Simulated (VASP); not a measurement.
# GaSb (I-4m2) in VASP: a series of runs

Runs on GaSb. Level: PBEsol. Tasks: single point.

Program: VASP 6.6.1. These are calculated values, not measurements. Logs are shortened: lines on timing, memory, paths and dates and some standing lists are left out, and cuts for length are marked.

## 1. The cell of the first run

It takes space group I-4m2 (No. 119, tetragonal). Conventional cell: a = 4.429 Å, b = 4.429 Å, c = 5.958 Å, α = 90.00°, β = 90.00°, γ = 90.00°. Within 3.5 Å of Ga (site symmetry -4m2) lie 4 Sb at 2.67 Å. Within 3.5 Å of Sb (site symmetry -4m2) lie 4 Ga at 2.67 Å.

## 2. Single point, PBEsol (strain +0.025 along x and y, -0.025 along z)

Input file INCAR:

```
SYSTEM = GaSb
PREC = Accurate
ENCUT = 520
EDIFF = 1E-6
ISMEAR = 0
SIGMA = 0.15
LREAL = .False.
LASPH = .True.
NELM = 60
ALGO = Normal
ISIF = 2
LWAVE = .False.
LCHARG = .False.
GGA = PS
NBANDS = 16
```

Input file KPOINTS:

```
Automatic mesh
0
Gamma
  18 18 18
  0 0 0
```

Input file POSCAR:

```
GaSb
1.0
    0.0000000000      3.1320044496      2.9792237448
    3.1320044496      0.0000000000      2.9792237448
    3.1320044496      3.1320044496      0.0000000000
Ga Sb
1 1
Direct
    0.0000000000      0.0000000000      0.0000000000
    0.7500000000      0.7500000000      0.7500000000
```

Potentials or basis: VASP PAW PBE potentials, release 64 (Ga_d, Sb).

Launch:

```console
$ cat potpaw_PBE.64/Ga_d/POTCAR potpaw_PBE.64/Sb/POTCAR > POTCAR
$ mpirun -np 1 vasp_std > vasp.out
```

OUTCAR:

```text
SYSTEM = GaSb
   PREC = Accurate
   ENCUT = 520
   EDIFF = 1E-6
   ISMEAR = 0
   LREAL = .False.
   LASPH = .True.
   NELM = 60
   ISIF = 2
   GGA = PS

 ion  position               nearest neighbor table
   1  0.000  0.000  0.000-   2 2.67   2 2.67   2 2.67   2 2.67
   2  0.750  0.750  0.750-   1 2.67   1 2.67   1 2.67   1 2.67

  LATTYP: Found a body centered tetragonal cell.
 ALAT       =     4.4293231700
 C/A-ratio  =     1.3452275350

  Lattice vectors:

 A1 = (   0.0000000000,  -3.1320044496,  -2.9792237448)
 A2 = (   0.0000000000,   3.1320044496,  -2.9792237448)
 A3 = (   3.1320044496,   0.0000000000,   2.9792237448)

Analysis of symmetry for initial positions (statically):
=====================================================================
 Subroutine PRICEL returns:
 Original cell was already a primitive cell.

 Routine SETGRP: Setting up the symmetry group for a
 body centered tetragonal supercell.

 Subroutine GETGRP returns: Found  8 space group operations
 (whereof  8 operations were pure point group operations)
 out of a pool of 16 trial point group operations.

The static configuration has the point symmetry D_2d.

Analysis of symmetry for dynamics (positions and initial velocities):
=====================================================================
 Subroutine PRICEL returns:
 Original cell was already a primitive cell.

 Routine SETGRP: Setting up the symmetry group for a
 body centered tetragonal supercell.

 Subroutine GETGRP returns: Found  8 space group operations
 (whereof  8 operations were pure point group operations)
 out of a pool of 16 trial point group operations.

The dynamic configuration has the point symmetry D_2d.

 Subroutine INISYM returns: Found  8 space group operations
 (whereof  8 operations are pure point group operations),
 and found     1 'primitive' translations

----------------------------------------------------------------------------------------

                                     Primitive cell

  volume of cell :      58.4491

  direct lattice vectors                    reciprocal lattice vectors
     0.000000000  3.132004450  2.979223745    -0.159642174  0.159642174  0.167828952
     3.132004450  0.000000000  2.979223745     0.159642174 -0.159642174  0.167828952
     3.132004450  3.132004450  0.000000000     0.159642174  0.159642174 -0.167828952

  length of vectors
     4.322641090  4.322641090  4.429323170     0.281314423  0.281314423  0.281314423

  position of ions in fractional coordinates (direct lattice)
     0.000000000  0.000000000  0.000000000
     0.750000000  0.750000000  0.750000000

  ion indices of the primitive-cell ions
   primitive index   ion index
                 1           1
                 2           2

----------------------------------------------------------------------------------------

 KPOINTS: Automatic mesh

Automatic generation of k-mesh.
 Grid dimensions read from file:
 generate k-points for:   18   18   18

 Generating k-lattice:

  Cartesian coordinates                     Fractional coordinates (reciprocal lattice)
    -0.008869010  0.008869010  0.009323831     0.055555556  0.000000000  0.000000000
     0.008869010 -0.008869010  0.009323831     0.000000000  0.055555556  0.000000000
     0.008869010  0.008869010 -0.009323831     0.000000000  0.000000000  0.055555556

  Length of vectors
     0.015628579  0.015628579  0.015628579

  Shift w.r.t. Gamma in fractional coordinates (k-lattice)
     0.000000000  0.000000000  0.000000000

 Subroutine IBZKPT returns following result:
 ===========================================

 Found    480 irreducible k-points:

 Following reciprocal coordinates:
            Coordinates               Weight
  0.000000  0.000000  0.000000      1.000000
  0.055556  0.000000  0.000000      8.000000
  0.111111  0.000000  0.000000      8.000000
  0.166667 -0.000000  0.000000      8.000000
  0.222222  0.000000  0.000000      8.000000
  0.277778  0.000000  0.000000      8.000000
[... 16 lines left out ...]
 -0.277778  0.055556  0.000000      8.000000
 -0.222222  0.055556  0.000000      8.000000
 [... further k-points ...]
   k-points           NKPTS =    480   k-points in BZ     NKDIM =    480   number of bands    NBANDS=     16
   number of dos      NEDOS =    301   number of ions     NIONS =      2
   total plane-waves  NPLWV =  36864
   dimension x,y,z NGX =    32 NGY =   32 NGZ =   36
   dimension x,y,z NGXF=    64 NGYF=   64 NGZF=   72
   ions per type =               1   1
   NGX,Y,Z   is equivalent  to a cutoff of  12.31, 12.31, 13.51 a.u.
   NGXF,Y,Z  is equivalent  to a cutoff of  24.61, 24.61, 27.02 a.u.
 SYSTEM =  GaSb
   PREC   = accura    normal or accurate (medium, high low for compatibility)
   ISTART =      0    job   : 0-new  1-cont  2-samecut
   ICHARG =      2    charge: 1-file 2-atom 10-const
   ISPIN  =      1    spin polarized calculation?
   LNONCOLLINEAR =      F non collinear calculations
   LSORBIT =      F    spin-orbit coupling
   LASPH  =      T    aspherical Exc in radial PAW
   ENCUT  =  520.0 eV  38.22 Ry    6.18 a.u.   8.04  8.04  8.24*2*pi/ulx,y,z
   NELM   =     60;   NELMIN=  2; NELMDL= -5     # of ELM steps
   EDIFF  = 0.1E-05   stopping-criterion for ELM
   LREAL  =      F    real-space projection
   EDIFFG = 0.1E-04   stopping-criterion for IOM
   NSW    =      0    number of steps for IOM
   IBRION =     -1    ionic relax: 0-MD 1-quasi-New 2-CG
   NFREE  =      0    steps in history (QN), initial steepest desc. (CG)
   ISIF   =      2    stress and relaxation
   ISYM   =      2    0-nonsym 1-usesym 2-fastsym
   POTIM  = 0.5000    time-step for ionic-motion
   TEBEG  =    0.0;   TEEND  =   0.0 temperature during run
   PSTRESS=    0.0 pullay stress
   NELECT =      18.0000    total number of electrons
   NUPDOWN=      -1.0000    fix difference up-down
   EMIN   =  10.00;   EMAX   =-10.00  energy-range for DOS
   EFERMI =   0.00;   METHOD = LEGACY
   ISMEAR =     0;   SIGMA  =   0.15  broadening in eV -4-tet -1-fermi 0-gaus
   EFERMI_NEDOS =   21; number of points for ismear=-14 and -15
   IALGO  =     38    algorithm
   IMIX   =      4    mixing-type and parameters
     AMIX     =   0.40;   BMIX     =  1.00
     AMIX_MAG =   1.60;   BMIX_MAG =  1.00
  volume/ion in A,a.u.               =      29.22       197.22
  Fermi-wavevector in a.u.,A,eV,Ry     =   1.105536  2.089161 16.629187  1.222211
  Thomas-Fermi vector in A             =   2.242025
   LORBIT       =      0    0 simple, 1 ext, 2 COOP (PROOUT), +10 PAW based schemes
   GGA     = PS    functional components
   LHFCALC =     F    Hartree Fock is set to
   AEXX    =    0.0000 exact exchange contribution
   IVDW    =     0    specifies the selected vdW correction
   LEPSILON=     F    determine dielectric tensor
   LRPA    =     F    only Hartree local field effects (RPA)
 non-spin polarized calculation
 Gauss-broadening in eV      SIGMA  =   0.15
  energy-cutoff  :      520.00
  volume of cell :       58.45
 maximum number of plane-waves:      1595
   NGX = 17   NGY = 17   NGZ = 17

 number of electron      17.9999999 magnetization

 Free energy of the ion-electron system (eV)
  ---------------------------------------------------
  ext. energy  EPLUGINS =         0.00000000
  ---------------------------------------------------
  free energy    TOTEN  =        -8.13907222 eV

  energy without entropy =       -8.13881960  energy(sigma->0) =       -8.13894591

 E-fermi :   4.6793     XC(G=0):  -9.1800

 val. band max:        4.5523740099   @ k =   0.0556   0.0000   0.0000
 cond. band min:       4.6953467850   @ k =   0.0000   0.0000   0.0000
 fundamental gap:      0.1429727751
 Fermi energy:         4.6793484252

 k-point     1 :       0.0000    0.0000    0.0000
  band No.  band energies     occupation
      1     -10.4379      2.00000
      2     -10.4379      2.00000
      3     -10.4313      2.00000
      4     -10.3922      2.00000
      5     -10.3857      2.00000
      6      -6.8360      2.00000
[... 8 lines left out ...]
     15      12.6775      0.00000
     16      13.3946      0.00000

 k-point     2 :       0.0556    0.0000    0.0000
  band No.  band energies     occupation
      1     -10.4383      2.00000
      2     -10.4375      2.00000
      3     -10.4313      2.00000
      4     -10.3923      2.00000
      5     -10.3857      2.00000
      6      -6.8049      2.00000
[... 8 lines left out ...]
     15      12.4187      0.00000
     16      12.9508      0.00000

 k-point     3 :       0.1111    0.0000    0.0000
  band No.  band energies     occupation
      1     -10.4398      2.00000
      2     -10.4365      2.00000
      3     -10.4311      2.00000
      4     -10.3924      2.00000
      5     -10.3857      2.00000
      6      -6.7122      2.00000
[... 8 lines left out ...]
     15      12.0674      0.00000
     16      12.5109      0.00000

 k-point     4 :       0.1667   -0.0000    0.0000
  band No.  band energies     occupation
      1     -10.4428      2.00000
      2     -10.4350      2.00000
      3     -10.4302      2.00000
      4     -10.3926      2.00000
      5     -10.3857      2.00000
      6      -6.5606      2.00000
[... 8 lines left out ...]
     15      11.8595      0.00000
     16      12.2602      0.00000
[... 324 lines left out ...]
 k-point    22 :      -0.3333    0.0556    0.0000
  band No.  band energies     occupation
      1     -10.4571      2.00000
      2     -10.4293      2.00000
      3     -10.4245      2.00000
      4     -10.3925      2.00000
      5     -10.3855      2.00000
      6      -5.7185      2.00000
[... 8 lines left out ...]
     15      12.3514      0.00000
     16      13.3268      0.00000

 k-point    23 :      -0.2778    0.0556    0.0000
  band No.  band energies     occupation
      1     -10.4534      2.00000
      2     -10.4309      2.00000
      3     -10.4255      2.00000
      4     -10.3924      2.00000
      5     -10.3859      2.00000
      6      -5.9980      2.00000
[... 8 lines left out ...]
     15      11.8304      0.00000
     16      12.9690      0.00000

 k-point    24 :      -0.2222    0.0556    0.0000
  band No.  band energies     occupation
      1     -10.4494      2.00000
      2     -10.4327      2.00000
      3     -10.4267      2.00000
      4     -10.3923      2.00000
      5     -10.3861      2.00000
      6      -6.2577      2.00000
[... 8 lines left out ...]
     15      11.5610      0.00000
     16      12.7112      0.00000

 [... further k-points ...]

------------------------ aborting loop because EDIFF is reached ----------------------------------------

  FORCE on cell =-STRESS in cart. coord.  units (eV):
  Direction    XX          YY          ZZ          XY          YZ          ZX
  --------------------------------------------------------------------------------------
  -------------------------------------------------------------------------------------
  Total       -0.6423620     -0.6423620      0.0777628      0.0000000     -0.0000000     -0.0000000
  in kB      -17.6081041    -17.6081041      2.1315952      0.0000000     -0.0000000     -0.0000000
  external PRESSURE =     -11.0282043 kB  Pullay stress =       0.0000000 kB

 VOLUME and BASIS-vectors are now :
 -----------------------------------------------------------------------------
  energy-cutoff  :      520.00
  volume of cell :       58.45
      direct lattice vectors                 reciprocal lattice vectors
     0.000000000  3.132004450  2.979223745    -0.159642174  0.159642174  0.167828952
     3.132004450  0.000000000  2.979223745     0.159642174 -0.159642174  0.167828952
     3.132004450  3.132004450  0.000000000     0.159642174  0.159642174 -0.167828952

 POSITION                                       TOTAL-FORCE (eV/Angst)
 -----------------------------------------------------------------------------------
      0.00000      0.00000      0.00000        -0.000000     -0.000000      0.000000
      4.69801      4.69801      4.46884         0.000000      0.000000     -0.000000
 -----------------------------------------------------------------------------------
    total drift:                                0.000002      0.000002      0.000001

  FREE ENERGIE OF THE ION-ELECTRON SYSTEM (eV)
  ---------------------------------------------------
  free  energy   TOTEN  =        -8.1390722177 eV

  energy  without entropy=       -8.1388195985  energy(sigma->0) =       -8.13894591
```

Wall time 8.8 min (1 thread of Intel Xeon 8259CL, shared host); peak memory 0.56 GiB.

What came out:

| Quantity | Value |
| --- | --- |
| Free energy | -8.1391 eV |
| Pressure | -1.1 GPa |
| Band gap on the k mesh | 0.14 eV (least direct gap 0.26 eV) |

Levels at points of the mesh, in eV from the valence-band top:
| k point | band 5 | band 6 | band 7 | band 8 | band 9 | band 10 | band 11 | band 12 | band 13 | band 14 |
| --- | --- | --- | --- | --- | --- | --- | --- | --- | --- | --- |
| (0.00, 0.00, 0.00) | -14.94 | -11.39 | -0.20 | -0.12 | -0.12 | 0.14 | 2.65 | 2.79 | 2.79 | 5.58 |
| (0.50, 0.00, 0.00) | -14.94 | -9.81 | -6.32 | -1.33 | -0.98 | 0.24 | 3.55 | 3.86 | 6.33 | 8.95 |
| (0.50, 0.50, 0.00) | -14.93 | -8.90 | -6.62 | -2.73 | -2.73 | 0.59 | 0.98 | 8.52 | 8.52 | 9.85 |
| (0.50, 0.00, 0.50) | -14.94 | -9.07 | -6.84 | -2.46 | -2.42 | 0.96 | 1.27 | 8.34 | 8.39 | 9.59 |

Caveat: the cell differs from its parent crystal (strain +0.025 along x and y, -0.025 along z); semilocal functionals underestimate gaps, and a narrow one can read as zero; the PAW data sets were made with another functional, which shifts forces and pressure a little; spin-orbit coupling is left out, which moves the levels of the heavy elements. A k mesh can miss the band edges.

## 3. Single point, PBEsol (strain +0.050 along x and y, -0.050 along z)

Input file INCAR:

```
PREC = Accurate
ENCUT = 520
EDIFF = 1E-7
ISMEAR = 0
SIGMA = 0.15
LREAL = False
LASPH = True
NELM = 80
ALGO = Normal
ISIF = 2
LWAVE = False
LCHARG = False
GGA = PS
NBANDS = 16
```

Input file KPOINTS:

```
Automatic mesh
0
Gamma
  18 18 18
```

Input file POSCAR:

```
GaSb
1.0
    0.0000000000      3.2083948021      2.9028333923
    3.2083948021      0.0000000000      2.9028333923
    3.2083948021      3.2083948021      0.0000000000
Ga Sb
1 1
Direct
    0.0000000000      0.0000000000      0.0000000000
    0.7500000000      0.7500000000      0.7500000000
```

Potentials or basis: VASP PAW PBE potentials, release 64 (Ga_d, Sb).

Launch:

```console
$ cat potpaw_PBE.64/Ga_d/POTCAR potpaw_PBE.64/Sb/POTCAR > POTCAR
$ mpirun -np 1 vasp_std > vasp.out
```

It took 8.7 min on 1 thread of Intel Xeon 8259CL, shared host; peak memory 0.57 GiB.

It converged, with:

```
Free energy            : -8.0915 eV
Pressure               : -2.1 GPa
Band gap on the k mesh : 0.01 eV (least direct gap 0.45 eV)
```

Stress tensor (GPa, compression positive):
```
-3.30  0.00  0.00
 0.00 -3.30  0.00
 0.00  0.00  0.20
```

Levels at points of the mesh, in eV from the valence-band top:
```csv
k point,band 5,band 6,band 7,band 8,band 9,band 10,band 11,band 12,band 13,band 14
"(0.00, 0.00, 0.00)",-15.02,-11.35,-0.52,-0.32,-0.32,0.16,2.48,2.77,2.77,5.46
"(0.50, 0.00, 0.00)",-15.02,-9.82,-6.32,-1.56,-0.91,0.01,3.32,3.94,6.30,8.46
"(0.50, 0.50, 0.00)",-15.01,-8.86,-6.48,-2.94,-2.94,0.28,0.75,8.27,8.27,9.57
"(0.50, 0.00, 0.50)",-15.02,-9.17,-6.91,-2.40,-2.32,0.99,1.29,7.77,7.85,8.97
```

Caveat: the cell differs from its parent crystal (strain +0.050 along x and y, -0.050 along z); semilocal functionals underestimate gaps, and a narrow one can read as zero; the PAW data sets were made with another functional, which shifts forces and pressure a little; spin-orbit coupling is left out, which moves the levels of the heavy elements. A k mesh can miss the band edges.

## 4. Single point, PBEsol (strain +0.050 along x and y, -0.025 along z)

Input file INCAR:

```
SYSTEM = GaSb
ALGO = Normal
EDIFF = 1E-6
ENCUT = 520
GGA = PS
ISIF = 2
ISMEAR = 0
LASPH = .True.
LCHARG = .False.
LREAL = .False.
LWAVE = .False.
NBANDS = 16
NELM = 80
PREC = Accurate
SIGMA = 0.15
```

Input file KPOINTS:

```
k-points
0
Gamma
  18 18 18
  0 0 0
```

Input file POSCAR:

```
GaSb
1.0
    0.0000000000      3.2083948021      2.9792237448
    3.2083948021      0.0000000000      2.9792237448
    3.2083948021      3.2083948021      0.0000000000
Ga Sb
1 1
Direct
    0.0000000000      0.0000000000      0.0000000000
    0.7500000000      0.7500000000      0.7500000000
```

Launch:

```console
$ cat potpaw_PBE.64/Ga_d/POTCAR potpaw_PBE.64/Sb/POTCAR > POTCAR
$ mpirun -np 1 vasp_std > vasp.out
```

Wall time 8.8 min (1 thread of Intel Xeon 6975P-C (Granite Rapids), shared host); peak memory 0.59 GiB.

It converged, with:

```
Free energy            : -8.0862 eV
Pressure               : -3.1 GPa
Band gap on the k mesh : 0.08 eV (least direct gap 0.36 eV)
```

Stress tensor (GPa, compression positive):
```
-3.99  0.00  0.00
 0.00 -3.99  0.00
 0.00  0.00 -1.28
```

Levels at points of the mesh, in eV from the valence-band top:
| k point | band 7 | band 8 | band 9 | band 10 | band 11 | band 12 |
| --- | --- | --- | --- | --- | --- | --- |
| (0.00, 0.00, 0.00) | -0.60 | -0.20 | -0.20 | 0.16 | 2.58 | 2.79 |
| (0.50, 0.00, 0.00) | -6.14 | -1.37 | -0.88 | 0.08 | 3.45 | 3.88 |
| (0.50, 0.50, 0.00) | -6.39 | -2.69 | -2.69 | 0.49 | 0.95 | 8.17 |
| (0.50, 0.00, 0.50) | -6.70 | -2.31 | -2.25 | 1.01 | 1.35 | 7.86 |

Caveat: the cell differs from its parent crystal (strain +0.050 along x and y, -0.025 along z); the cell stands under tension; semilocal functionals underestimate gaps, and a narrow one can read as zero; the PAW data sets were made with another functional, which shifts forces and pressure a little; spin-orbit coupling is left out, which moves the levels of the heavy elements. A k mesh can miss the band edges.

## 5. Overview

| cell | gap on the mesh (eV) | pressure (GPa) |
| --- | --- | --- |
| a = 4.323, b = 4.323, c = 4.429 Å, angles 59.2, 59.2, 61.6°, 2 atoms | 0.14 | -1.1 |
| a = 4.327, b = 4.327, c = 4.537 Å, angles 58.4, 58.4, 63.2°, 2 atoms | 0.01 | -2.1 |
| a = 4.378, b = 4.378, c = 4.537 Å, angles 58.8, 58.8, 62.4°, 2 atoms | 0.08 | -3.1 |

Alike in all rows: task single point; level PBEsol; potentials or basis VASP PAW PBE potentials, release 64 (Ga_d, Sb); no spin polarisation; k mesh 18 × 18 × 18; cutoff (eV) 520; smearing gaussian 0.15 eV.

Caveats: semilocal functionals underestimate gaps, and a narrow one can read as zero; the PAW data sets were made with another functional, which shifts forces and pressure a little; spin-orbit coupling is left out, which moves the levels of the heavy elements; the cell stands under tension (at least some runs).

Absolute energies hang on the potentials; compare differences alone.
